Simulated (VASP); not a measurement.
Input of a VASP 6.6.1 run:

The input INCAR:

```
PREC     = Accurate       # precision mode
ENCUT    = 520            # plane-wave cutoff, eV
EDIFF    = 1E-6           # SCF threshold, eV
ISMEAR   = 0              # smearing method
SIGMA    = 0.05           # smearing width, eV
LREAL    = False          # projectors in reciprocal space
LASPH    = True           # aspherical terms in the spheres
NELM     = 60             # most SCF steps
ALGO     = Normal         # electronic algorithm
ISIF     = 2              # what is computed and relaxed
LWAVE    = False          # write WAVECAR
LCHARG   = False          # write CHGCAR
GGA      = PE             # functional
NBANDS   = 31             # bands
```

File KPOINTS:

```
regular mesh
0
Gamma
  8 8 6
```

File POSCAR:

```
HfO2
1.0
    3.5580193300      0.0000000000      0.0000000000
    0.0000000000      3.5580193300      0.0000000000
    0.0000000000      0.0000000000      5.1718612100
Hf O
2 4
Direct
    0.5000000000      0.5000000000      0.5000000000
    0.0000000000      0.0000000000      0.0000000000
    0.0000000000      0.5000000000      0.6972078800
    0.5000000000      0.0000000000      0.8027921200
    0.5000000000      0.0000000000      0.3027921200
    0.0000000000      0.5000000000      0.1972078800
```

Potentials or basis: VASP PAW PBE potentials, release 64 (Hf_pv, O).

Run with:

```bash
$ cat potpaw_PBE.64/Hf_pv/POTCAR potpaw_PBE.64/O/POTCAR > POTCAR
$ mpirun -np 1 vasp_std > vasp.out
```

(1) Estimate the largest force.

(2) Predict the pressure.

(3) What does it give for the band gap on the k mesh?

Answers

(1) 0.099 eV/Å.

(2) 6.5 GPa.

(3) 4.76 eV (least direct gap 4.83 eV).

Caveat: the cell stands under pressure; spin-orbit coupling is left out, which moves the levels of the heavy elements.

Time and hardware: a run of the PBE single point behind this (6 atoms in its input) took 46 s (wall time) on one MPI rank of Intel Xeon 6975P-C (Granite Rapids). The host was shared with other jobs.
